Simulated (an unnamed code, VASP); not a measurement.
# One calculation of WC, two programs

INCAR

```
PREC = Accurate ; ENCUT = 520
EDIFF = 1E-6 ; ISMEAR = 0
SIGMA = 0.05 ; LREAL = F
LASPH = T ; NELM = 150
ALGO = Normal ; ISIF = 2
LWAVE = F ; LCHARG = F
LNONCOLLINEAR = T ; MAGMOM = 0 0 0 0 0 0
LORBIT = 11 ; LSORBIT = T
GGA_COMPAT = F ; LORBMOM = T
LMAXMIX = 4 ; GGA = CA
NBANDS = 30
```

KPOINTS

```
Automatic mesh
0
Gamma
  14 14 12
```

File POSCAR:

```
WC
1.0
    2.9209539620      0.0000000000      0.0000000000
   -1.4604769810      2.5296203344      0.0000000000
    0.0000000000      0.0000000000      2.8466159029
W C
1 1
Direct
    0.0000000000      0.0000000000      0.0000000000
    0.6666666667      0.3333333333      0.5000000000
```

Input for the unnamed code:

```yaml
crystal:
  lattice:
    - [2.920953962013, 0.0, 0.0]
    - [-1.460476981007, 2.529620334388, 0.0]
    - [0.0, 0.0, 2.8466159029]
  atoms:
    - { symbol: W, position: [-3.700743415525e-17, 0.0, 0.0] }
    - { symbol: C, position: [0.6666666666667, 0.3333333333333, 0.5] }
basis:
  ecutwfc: 420
  ecutrho_ratio: 4
kpoints:
  mp_grid: { grid: [14, 14, 12] }
hamiltonian:
  xc: lda
scf:
  occupations: { method: gaussian, width: 0.05 }
output:
  forces: true
  stress: true
magnetization:
  noncollinear: true
  spin_orbit: true
```

Alike in both runs: task single point; functional LDA; k mesh 14 × 14 × 12; occupations gaussian, width 0.05 eV; non-collinear spin, spin-orbit coupling.

|  | VASP | unnamed code |
| --- | --- | --- |
| version | VASP 6.6.1 | unnamed code |
| potentials or method | VASP PAW LDA potentials, release 64 (W_sv, C) | plane waves, PAW |
| plane-wave cutoff (eV) | 520 | 420 |
| valence electrons in the cell | 18 | 18 |

The unnamed code gave:

| Property | Result |
| --- | --- |
| pressure (GPa) | -15.1 |
| traceless stress, the component that is largest in VASP (GPa) | -1.27 |

Task: Which values does VASP return?

Result: Pressure (GPa): -11.7; traceless stress, the component that is largest in VASP (GPa): -1.02.

LDA's correlation is that of Perdew and Zunger in VASP and of Perdew and Wang (1992) in the unnamed code.

Run times:

- unnamed code: 5.1 s of wall time on 4 threads of an Arm Neoverse V1, started by `dft run input.yaml --threads 4 --pin off --max-ram 7168MiB --backend cpu --events-out ev --progress --plain --runs-dir out`.

Each run was timed once on a shared host, so it is rough. A time includes anything else that the run computed. The unnamed code was a development build. These times show the scale of the cost.
